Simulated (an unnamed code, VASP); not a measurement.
## One calculation of Li2ScCuC6N6, two programs

```
Li Sc Cu C N
1.0
     0.00000    5.64762    5.64762
     5.64762    0.00000    5.64762
     5.64762    5.64762    0.00000
Li Sc Cu C N
2 1 1 6 6
Direct
  0.25000 0.25000 0.25000
  0.75000 0.75000 0.75000
  0.00000 0.00000 0.00000
  0.50000 0.50000 0.50000
  0.79694 0.20306 0.20306
  0.20306 0.79694 0.20306
  0.20306 0.20306 0.79694
  0.20306 0.79694 0.79694
  0.79694 0.20306 0.79694
  0.79694 0.79694 0.20306
  0.69315 0.30685 0.30685
  0.30685 0.69315 0.30685
  0.30685 0.30685 0.69315
  0.30685 0.69315 0.69315
  0.69315 0.30685 0.69315
  0.69315 0.69315 0.30685
```

Alike in both runs: functional PBE; k mesh 6 × 6 × 6; occupations gaussian, width 0.01 eV; no spin polarisation.

The unnamed code relaxed the structure, and its values are those at the end. VASP's run is a single point on that final structure, the one shown.

|  | VASP | unnamed code |
| --- | --- | --- |
| version | VASP 6.6.1 | unnamed code |
| potentials or method | VASP PAW PBE potentials, release 64 (Li_sv, Sc_sv, Cu, C, N) | scalar-relativistic, plane waves, PAW |
| plane-wave cutoff (eV) | 520 | 420 |
| valence electrons in the cell | 82 | 90 |

|  | VASP | unnamed code | unnamed code less VASP |
| --- | --- | --- | --- |
| gap on the k mesh at the Fermi level (eV) | 0.25 | 0.26 | +0.005 |
| least direct gap on the mesh (eV) | 0.25 | 0.26 | +0.005 |
| rms of the force components (eV/Å) | 0.192 | 0.000 | -0.1916 |

One of these differences is far larger than is usual between the two programs; its cause wasn't traced. VASP's potentials hold 82 valence electrons a cell and the unnamed code's 90, so a difference there can come from the potentials and not from the codes.

Noted on VASP's run: the cutoff is under 1.25 times that of the potentials, so the pressure is a little rough; the standard files for N, O and F lose accuracy on very short bonds.

Run times:

- unnamed code: 52 s of wall time on 1 thread of an AMD EPYC 9R45 (Zen 5), started by `dft run input.yaml --threads 1 --pin off --max-ram 2560MiB --backend cpu --events-out ev --progress --plain --runs-dir out`.

Each run was timed once on a host shared with other jobs, which can slow it. The unnamed code's time covers its whole relaxation, of 5 steps. The unnamed code was a development build. These times show the scale of the cost.
